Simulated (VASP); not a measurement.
Runs of VASP 6.6.1 on Ce. The structure is that of space group Fm-3m (No. 225), or close to it. The cells are those of the table. 

| spin | cell | gap on the mesh (eV) | pressure (GPa) |
| --- | --- | --- | --- |
| off | a = 3.271 Å, angles 60.0°, 1 atom | none | -3.5 |
| off | a = 3.767 Å, angles 60.0°, 1 atom | none | (b) |
| off | a = 3.457 Å, angles 60.0°, 1 atom | none | (a) |
| collinear, ferromagnetic start | a = 3.271 Å, angles 60.0°, 1 atom | none | -3.4 |
| off | a = 3.388 Å, angles 60.0°, 1 atom | none | -6.6 |

Alike in all rows: task single point; level LDA; potentials or basis VASP PAW LDA potentials, release 64 (Ce); k mesh 10 × 10 × 10; cutoff (eV) 500; smearing fermi-dirac 0.1 eV.

Task: Fill in the values left out.

Result: (a) -7.8; (b) -9.5.

Caveats: the cell stands under tension; spin-orbit coupling is left out, which moves the levels of the heavy elements; semilocal functionals describe open f shells poorly, which spoils levels, moments and volumes; the magnetic or orbital state may not be the lowest (at least some runs); the moments typed at the start vanished in this run (at least some runs).

A k mesh can miss the band edges, and the runs leave out spin-orbit coupling on Ce.

A gap of «none» marks levels without a gap at the run's occupations.

Run times: 5 timed runs behind this (LDA single point) took 8.2 to 50 s of wall time each (median 19 s), on one MPI rank of Intel Xeon (Emerald Rapids) or Intel Xeon 8481C. Launch command: `mpirun -np 1 vasp_std > vasp.out`. The hosts were shared with other jobs, which can slow a run.
